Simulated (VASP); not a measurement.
# TaC (Fm-3m) in VASP: notebook

TaC is run at these levels: revPBE, LDA; tasks: single point.

Everything below comes from runs of VASP 6.6.1. Logs are shortened: lines on timing, memory, paths and dates and some standing lists are left out, and cuts for length are marked.

## Step 1: The cell of the first run

It takes space group Fm-3m (No. 225, cubic). The conventional cell has a = 4.416 Å, b = 4.416 Å, c = 4.416 Å, α = 90.00°, β = 90.00°, γ = 90.00°. Within 2.9 Å of Ta (site symmetry m-3m) lie 6 C at 2.21 Å. Within 2.9 Å of C (site symmetry m-3m) lie 6 Ta at 2.21 Å.

## Step 2: Single point, revPBE

File INCAR:

```
SYSTEM = TaC
ALGO = Normal ; EDIFF = 1E-6
ENCUT = 600 ; GGA = RE
GGA_COMPAT = .False. ; ISIF = 2
ISMEAR = -1 ; LASPH = .True.
LCHARG = .False. ; LREAL = .False.
LWAVE = .False. ; NBANDS = 14
NELM = 120 ; PREC = Accurate
SIGMA = 0.05
```

File KPOINTS:

```
k-points
0
Gamma
  10 10 10
  0 0 0
```

File POSCAR:

```
TaC
1.0
    0.0000000000      2.2080800874      2.2080800874
    2.2080800874      0.0000000000      2.2080800874
    2.2080800874      2.2080800874      0.0000000000
Ta C
1 1
Direct
    0.0000000000      0.0000000000      0.0000000000
    0.5000000000      0.5000000000      0.5000000000
```

Potentials or basis: VASP PAW PBE potentials, release 64 (Ta_pv, C).

On the command line:

```sh
$ cat potpaw_PBE.64/Ta_pv/POTCAR potpaw_PBE.64/C/POTCAR > POTCAR
$ mpirun -np 1 vasp_std > vasp.out
```

OUTCAR:

```text
SYSTEM = TaC
   EDIFF = 1E-6
   ENCUT = 600
   GGA = RE
   ISIF = 2
   ISMEAR = -1
   LASPH = .True.
   LREAL = .False.
   NELM = 120
   PREC = Accurate

 ion  position               nearest neighbor table
   1  0.000  0.000  0.000-   2 2.21   2 2.21   2 2.21   2 2.21   2 2.21   2 2.21
   2  0.500  0.500  0.500-   1 2.21   1 2.21   1 2.21   1 2.21   1 2.21   1 2.21

  LATTYP: Found a face centered cubic cell.
 ALAT       =     4.4161601748

  Lattice vectors:

 A1 = (   0.0000000000,   2.2080800874,   2.2080800874)
 A2 = (   2.2080800874,   0.0000000000,   2.2080800874)
 A3 = (   2.2080800874,   2.2080800874,   0.0000000000)

Analysis of symmetry for initial positions (statically):
=====================================================================
 Subroutine PRICEL returns:
 Original cell was already a primitive cell.

 Routine SETGRP: Setting up the symmetry group for a
 face centered cubic supercell.

 Subroutine GETGRP returns: Found 48 space group operations
 (whereof 48 operations were pure point group operations)
 out of a pool of 48 trial point group operations.

The static configuration has the point symmetry O_h .

Analysis of symmetry for dynamics (positions and initial velocities):
=====================================================================
 Subroutine PRICEL returns:
 Original cell was already a primitive cell.

 Routine SETGRP: Setting up the symmetry group for a
 face centered cubic supercell.

 Subroutine GETGRP returns: Found 48 space group operations
 (whereof 48 operations were pure point group operations)
 out of a pool of 48 trial point group operations.

The dynamic configuration has the point symmetry O_h .

 Subroutine INISYM returns: Found 48 space group operations
 (whereof 48 operations are pure point group operations),
 and found     1 'primitive' translations

----------------------------------------------------------------------------------------

                                     Primitive cell

  volume of cell :      21.5315

  direct lattice vectors                    reciprocal lattice vectors
     0.000000000  2.208080087  2.208080087    -0.226441062  0.226441062  0.226441062
     2.208080087  0.000000000  2.208080087     0.226441062 -0.226441062  0.226441062
     2.208080087  2.208080087  0.000000000     0.226441062  0.226441062 -0.226441062

  length of vectors
     3.122696806  3.122696806  3.122696806     0.392207424  0.392207424  0.392207424

  position of ions in fractional coordinates (direct lattice)
     0.000000000  0.000000000  0.000000000
     0.500000000  0.500000000  0.500000000

  ion indices of the primitive-cell ions
   primitive index   ion index
                 1           1
                 2           2

----------------------------------------------------------------------------------------

 KPOINTS: k-points

Automatic generation of k-mesh.
 Grid dimensions read from file:
 generate k-points for:   10   10   10

 Generating k-lattice:

  Cartesian coordinates                     Fractional coordinates (reciprocal lattice)
    -0.022644106  0.022644106  0.022644106     0.100000000  0.000000000  0.000000000
     0.022644106 -0.022644106  0.022644106     0.000000000  0.100000000  0.000000000
     0.022644106  0.022644106 -0.022644106     0.000000000  0.000000000  0.100000000

  Length of vectors
     0.039220742  0.039220742  0.039220742

  Shift w.r.t. Gamma in fractional coordinates (k-lattice)
     0.000000000  0.000000000  0.000000000

 Subroutine IBZKPT returns following result:
 ===========================================

 Found     47 irreducible k-points:

 Following reciprocal coordinates:
            Coordinates               Weight
  0.000000  0.000000  0.000000      1.000000
  0.100000  0.000000  0.000000      8.000000
  0.200000  0.000000  0.000000      8.000000
  0.300000  0.000000  0.000000      8.000000
  0.400000  0.000000  0.000000      8.000000
  0.500000  0.000000  0.000000      4.000000
[... 16 lines left out ...]
  0.300000  0.300000  0.000000      6.000000
  0.400000  0.300000  0.000000     24.000000
 [... further k-points ...]
   k-points           NKPTS =     47   k-points in BZ     NKDIM =     47   number of bands    NBANDS=     14
   number of dos      NEDOS =    301   number of ions     NIONS =      2
   total plane-waves  NPLWV =  21952
   dimension x,y,z NGX =    28 NGY =   28 NGZ =   28
   dimension x,y,z NGXF=    56 NGYF=   56 NGZF=   56
   ions per type =               1   1
   NGX,Y,Z   is equivalent  to a cutoff of  14.91, 14.91, 14.91 a.u.
   NGXF,Y,Z  is equivalent  to a cutoff of  29.81, 29.81, 29.81 a.u.
 SYSTEM =  TaC
   PREC   = accura    normal or accurate (medium, high low for compatibility)
   ISTART =      0    job   : 0-new  1-cont  2-samecut
   ICHARG =      2    charge: 1-file 2-atom 10-const
   ISPIN  =      1    spin polarized calculation?
   LNONCOLLINEAR =      F non collinear calculations
   LSORBIT =      F    spin-orbit coupling
   LASPH  =      T    aspherical Exc in radial PAW
   ENCUT  =  600.0 eV  44.10 Ry    6.64 a.u.   6.24  6.24  6.24*2*pi/ulx,y,z
   NELM   =    120;   NELMIN=  2; NELMDL= -5     # of ELM steps
   EDIFF  = 0.1E-05   stopping-criterion for ELM
   LREAL  =      F    real-space projection
   EDIFFG = 0.1E-04   stopping-criterion for IOM
   NSW    =      0    number of steps for IOM
   IBRION =     -1    ionic relax: 0-MD 1-quasi-New 2-CG
   NFREE  =      0    steps in history (QN), initial steepest desc. (CG)
   ISIF   =      2    stress and relaxation
   ISYM   =      2    0-nonsym 1-usesym 2-fastsym
   POTIM  = 0.5000    time-step for ionic-motion
   TEBEG  =    0.0;   TEEND  =   0.0 temperature during run
   PSTRESS=    0.0 pullay stress
   NELECT =      15.0000    total number of electrons
   NUPDOWN=      -1.0000    fix difference up-down
   EMIN   =  10.00;   EMAX   =-10.00  energy-range for DOS
   EFERMI =   0.00;   METHOD = LEGACY
   ISMEAR =    -1;   SIGMA  =   0.05  broadening in eV -4-tet -1-fermi 0-gaus
   EFERMI_NEDOS =   21; number of points for ismear=-14 and -15
   IALGO  =     38    algorithm
   IMIX   =      4    mixing-type and parameters
     AMIX     =   0.40;   BMIX     =  1.00
     AMIX_MAG =   1.60;   BMIX_MAG =  1.00
  volume/ion in A,a.u.               =      10.77        72.65
  Fermi-wavevector in a.u.,A,eV,Ry     =   1.451266  2.742496 28.656234  2.106174
  Thomas-Fermi vector in A             =   2.568783
   LORBIT       =      0    0 simple, 1 ext, 2 COOP (PROOUT), +10 PAW based schemes
   GGA     = RE    functional components
   LHFCALC =     F    Hartree Fock is set to
   AEXX    =    0.0000 exact exchange contribution
   IVDW    =     0    specifies the selected vdW correction
   LEPSILON=     F    determine dielectric tensor
   LRPA    =     F    only Hartree local field effects (RPA)
 non-spin polarized calculation
  energy-cutoff  :      600.00
  volume of cell :       21.53
 maximum number of plane-waves:       728
 NGX is ok and might be reduce to    28
   NGX = 13   NGY = 13   NGZ = 13

 number of electron      14.9999999 magnetization

 Free energy of the ion-electron system (eV)
  ---------------------------------------------------
  ext. energy  EPLUGINS =         0.00000000
  ---------------------------------------------------
  free energy    TOTEN  =       -21.34597995 eV

  energy without entropy =      -21.34370306  energy(sigma->0) =      -21.34484151

 E-fermi :   8.6937     XC(G=0): -13.3077

 val. band max:        8.6566608998   @ k =   0.2000   0.0000   0.0000
 cond. band min:       8.8653259783   @ k =  -0.4000   0.3000   0.0000
 fundamental gap:      0.2086650785
 Fermi energy:         8.6936682451

 k-point     1 :       0.0000    0.0000    0.0000
  band No.  band energies     occupation
      1     -26.2702      2.00000
      2     -26.2702      2.00000
      3     -26.2702      2.00000
      4      -6.3054      2.00000
      5       7.3675      2.00000
      6       7.3675      2.00000
      7       7.3675      2.00000
      8       8.2397      1.99977
      9       8.2397      1.99977
     10       8.2397      1.99977
     11       9.4295      0.00000
     12       9.4295      0.00000
     13      15.6106      0.00000
     14      18.7970      0.00000

 k-point     2 :       0.1000    0.0000    0.0000
  band No.  band energies     occupation
      1     -26.3502      2.00000
      2     -26.2781      2.00000
      3     -26.2781      2.00000
      4      -6.0143      2.00000
      5       6.1358      2.00000
      6       6.5873      2.00000
      7       6.5873      2.00000
      8       7.9295      2.00000
      9       7.9295      2.00000
     10       8.8952      0.03493
     11      11.0995      0.00000
     12      11.0995      0.00000
     13      16.1388      0.00000
     14      19.5232      0.00000

 k-point     3 :       0.2000    0.0000    0.0000
  band No.  band energies     occupation
      1     -26.5543      2.00000
      2     -26.2986      2.00000
      3     -26.2986      2.00000
      4      -5.2000      2.00000
      5       4.3135      2.00000
      6       5.1343      2.00000
      7       5.1343      2.00000
      8       8.6567      1.35406
      9       8.6567      1.35406
     10       9.4853      0.00000
     11      13.4867      0.00000
     12      13.4867      0.00000
     13      17.2262      0.00000
     14      21.2116      0.00000

 k-point     4 :       0.3000    0.0000    0.0000
  band No.  band energies     occupation
      1     -26.7964      2.00000
      2     -26.3239      2.00000
      3     -26.3239      2.00000
      4      -4.0146      2.00000
      5       2.5026      2.00000
      6       4.0210      2.00000
      7       4.0210      2.00000
      8       9.8041      0.00000
      9       9.8041      0.00000
     10      10.2173      0.00000
     11      15.9177      0.00000
     12      15.9177      0.00000
     13      17.4813      0.00000
     14      21.8590      0.00000

 k-point     5 :       0.4000    0.0000    0.0000
  band No.  band energies     occupation
      1     -26.9850      2.00000
      2     -26.3441      2.00000
      3     -26.3441      2.00000
      4      -2.6611      2.00000
      5       0.8549      2.00000
      6       3.3371      2.00000
      7       3.3371      2.00000
      8      11.0120      0.00000
      9      11.0120      0.00000
     10      11.4030      0.00000
     11      15.8173      0.00000
[... 276 lines left out ...]
 k-point    22 :      -0.2000    0.2000    0.0000
  band No.  band energies     occupation
      1     -26.7529      2.00000
      2     -26.4799      2.00000
      3     -26.3156      2.00000
      4      -3.7770      2.00000
      5       2.2694      2.00000
      6       3.8037      2.00000
      7       4.1771      2.00000
      8       9.0508      0.00158
      9      11.1258      0.00000
     10      11.4603      0.00000
     11      12.9495      0.00000
     12      17.8208      0.00000
     13      17.8568      0.00000
     14      21.8654      0.00000

 k-point    23 :       0.3000    0.3000    0.0000
  band No.  band energies     occupation
      1     -26.7457      2.00000
      2     -26.4499      2.00000
      3     -26.4499      2.00000
      4      -4.1908      2.00000
      5       2.4638      2.00000
      6       4.9307      2.00000
      7       6.3612      2.00000
      8       6.3612      2.00000
      9      10.6677      0.00000
     10      12.6640      0.00000
     11      12.6640      0.00000
     12      15.2899      0.00000
     13      20.6644      0.00000
     14      21.8567      0.00000

 k-point    24 :       0.4000    0.3000    0.0000
  band No.  band energies     occupation
      1     -26.8446      2.00000
      2     -26.5028      2.00000
      3     -26.4787      2.00000
      4      -3.9099      2.00000
      5       2.6139      2.00000
      6       4.2766      2.00000
      7       5.9803      2.00000
      8       6.8640      2.00000
      9      11.5999      0.00000
     10      12.9276      0.00000
     11      13.1496      0.00000
     12      16.2640      0.00000
     13      19.4772      0.00000
     14      21.0997      0.00000

 [... further k-points ...]

------------------------ aborting loop because EDIFF is reached ----------------------------------------

  FORCE on cell =-STRESS in cart. coord.  units (eV):
  Direction    XX          YY          ZZ          XY          YZ          ZX
  --------------------------------------------------------------------------------------
  -------------------------------------------------------------------------------------
  Total        2.4068917      2.4068917      2.4068917      0.0000000      0.0000000      0.0000000
  in kB      179.0987975    179.0987975    179.0987975      0.0000000      0.0000000      0.0000000
  external PRESSURE =     179.0987975 kB  Pullay stress =       0.0000000 kB

 VOLUME and BASIS-vectors are now :
 -----------------------------------------------------------------------------
  energy-cutoff  :      600.00
  volume of cell :       21.53
      direct lattice vectors                 reciprocal lattice vectors
     0.000000000  2.208080087  2.208080087    -0.226441062  0.226441062  0.226441062
     2.208080087  0.000000000  2.208080087     0.226441062 -0.226441062  0.226441062
     2.208080087  2.208080087  0.000000000     0.226441062  0.226441062 -0.226441062

 POSITION                                       TOTAL-FORCE (eV/Angst)
 -----------------------------------------------------------------------------------
      0.00000      0.00000      0.00000         0.000000      0.000000     -0.000000
      2.20808      2.20808      2.20808         0.000000     -0.000000      0.000000
 -----------------------------------------------------------------------------------
    total drift:                                0.000000      0.000000      0.000000

  FREE ENERGIE OF THE ION-ELECTRON SYSTEM (eV)
  ---------------------------------------------------
  free  energy   TOTEN  =       -21.3459799516 eV

  energy  without entropy=      -21.3437030607  energy(sigma->0) =      -21.34484151
```

Wall time 12 s (1 thread of Intel Xeon Platinum 8488C (Sapphire Rapids), shared host); peak memory 0.17 GiB.

What came out:

```
Free energy            : -21.3460 eV
Pressure               : 17.9 GPa
Band gap on the k mesh : zero (an odd number of electrons rules out a gap without spin polarisation)
```

Levels at points of the mesh, in eV from the Fermi level:
```tsv
k point	band 4	band 5	band 6	band 7	band 8	band 9	band 10	band 11	band 12	band 13
(0.00, 0.00, 0.00)	-15.00	-1.33	-1.33	-1.33	-0.45	-0.45	-0.45	0.74	0.74	6.92
(0.50, 0.00, 0.00)	-10.40	-8.88	-5.59	-5.59	2.90	2.90	3.92	5.51	10.36	10.36
(0.50, 0.50, 0.00)	-12.90	-4.65	-4.61	-1.74	-1.74	2.77	4.33	4.33	7.26	8.56
```

Caveat: the cell stands under pressure; the PAW data sets were made with another functional, which shifts forces and pressure a little; spin-orbit coupling is left out, which moves the levels of the heavy elements.

## Step 3: Single point, LDA

File INCAR:

```
SYSTEM = TaC
PREC = Accurate ; ENCUT = 600
EDIFF = 1E-6 ; ISMEAR = -1
SIGMA = 0.05 ; LREAL = .False.
LASPH = .True. ; NELM = 120
ALGO = Normal ; ISIF = 2
LWAVE = .False. ; LCHARG = .False.
GGA = CA ; NBANDS = 14
GGA_COMPAT = .False.
```

File KPOINTS:

```
Automatic mesh
0
Gamma
  10 10 10
  0 0 0
```

POSCAR is that of step 2.

Potentials or basis: VASP PAW LDA potentials, release 64 (Ta_pv, C).

On the command line:

```sh
$ cat potpaw_LDA.64/Ta_pv/POTCAR potpaw_LDA.64/C/POTCAR > POTCAR
$ mpirun -np 1 vasp_std > vasp.out
```

Wall time 11 s (1 thread of Intel Xeon Platinum 8488C (Sapphire Rapids), shared host); peak memory 0.15 GiB.

The run converged. Its results:

- Free energy: -24.3028 eV
- Pressure: 1.1 GPa
- Band gap on the k mesh: zero (an odd number of electrons rules out a gap without spin polarisation)

Levels at points of the mesh, in eV from the Fermi level:
| k point | band 4 | band 5 | band 6 | band 7 | band 8 | band 9 | band 10 | band 11 | band 12 | band 13 |
| --- | --- | --- | --- | --- | --- | --- | --- | --- | --- | --- |
| (0.00, 0.00, 0.00) | -14.72 | -1.33 | -1.33 | -1.33 | -0.37 | -0.37 | -0.37 | 0.74 | 0.74 | 7.15 |
| (0.50, 0.00, 0.00) | -10.01 | -8.78 | -5.53 | -5.53 | 2.87 | 2.87 | 3.90 | 5.70 | 10.34 | 10.34 |
| (0.50, 0.50, 0.00) | -12.61 | -4.63 | -4.42 | -1.61 | -1.61 | 2.77 | 4.30 | 4.30 | 7.27 | 8.69 |

Caveat: spin-orbit coupling is left out, which moves the levels of the heavy elements.
